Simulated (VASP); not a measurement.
Set up this calculation in VASP 6.6.1, as the native input.

```
Task                   : single point
Functional             : PBE
Potentials or basis    : VASP PAW PBE potentials, release 64 (Na_pv, Ba_sv, Mn_pv, P, O)
Cutoff                 : 520 eV
k mesh                 : 6 × 6 × 4
Occupations            : gaussian, width 0.05 eV
Spin                   : no spin polarisation
Dipole correction      : no
Further INCAR settings : ALGO = Normal; EDIFF = 1e-06; NBANDS = 60
```

The structure of BaNa2MnP2O8 lies in POSCAR:

```
BaNa2MnP2O8
1.0
    5.4632084092      0.0000000000      0.0000000000
   -2.7316042046      4.7312772685      0.0000000000
    0.0000000000      0.0000000000      7.1317840232
Na Ba Mn P O
2 1 1 2 8
Direct
    0.3333333333      0.6666666667      0.1859588300
    0.6666666667      0.3333333333      0.8140411700
    0.0000000000      0.0000000000      0.5000000000
    0.0000000000      0.0000000000      0.0000000000
    0.3333333333      0.6666666667      0.7331573498
    0.6666666667      0.3333333333      0.2668426502
    0.3333333333      0.6666666667      0.5174025621
    0.6666666667      0.3333333333      0.4825974379
    0.8212311382      0.6424622764      0.1893370945
    0.8212311382      0.1787688618      0.1893370945
    0.3575377236      0.1787688618      0.1893370945
    0.1787688618      0.3575377236      0.8106629055
    0.1787688618      0.8212311382      0.8106629055
    0.6424622764      0.8212311382      0.8106629055
```

These files were run (other wordings do the same):

INCAR

```
ALGO = Normal
EDIFF = 1E-6
ENCUT = 520
GGA = PE
ISIF = 2
ISMEAR = 0
LASPH = True
LCHARG = False
LREAL = False
LWAVE = False
NBANDS = 60
NELM = 100
PREC = Accurate
SIGMA = 0.05
```

KPOINTS

```
k-points
0
Gamma
  6 6 4
```

Potentials or basis: VASP PAW PBE potentials, release 64 (Na_pv, Ba_sv, Mn_pv, P, O).

Command:

```console
$ cat potpaw_PBE.64/Na_pv/POTCAR potpaw_PBE.64/Ba_sv/POTCAR potpaw_PBE.64/Mn_pv/POTCAR potpaw_PBE.64/P/POTCAR potpaw_PBE.64/O/POTCAR > POTCAR
$ mpirun -np 1 vasp_std > vasp.out
```

It gave:

The pressure is -4.4 GPa, the largest force is 0.604 eV/Å and the band gap on the k mesh is zero (an odd number of electrons rules out a gap without spin polarisation).

Caveat: the cell stands under tension; spin-orbit coupling is left out, which moves the levels of the heavy elements; an odd number of electrons without spin polarisation forces a metal; a magnetic or distorted state may lie lower; the run has no spin polarisation; semilocal functionals often make such compounds metallic where correlation or magnetic order opens a gap, which also shifts bond lengths.

Wall time 5.2 min on 1 thread of Intel(R) Xeon(R) Platinum 8488C (Sapphire Rapids), with other jobs on the host, peak memory 0.44 GiB.
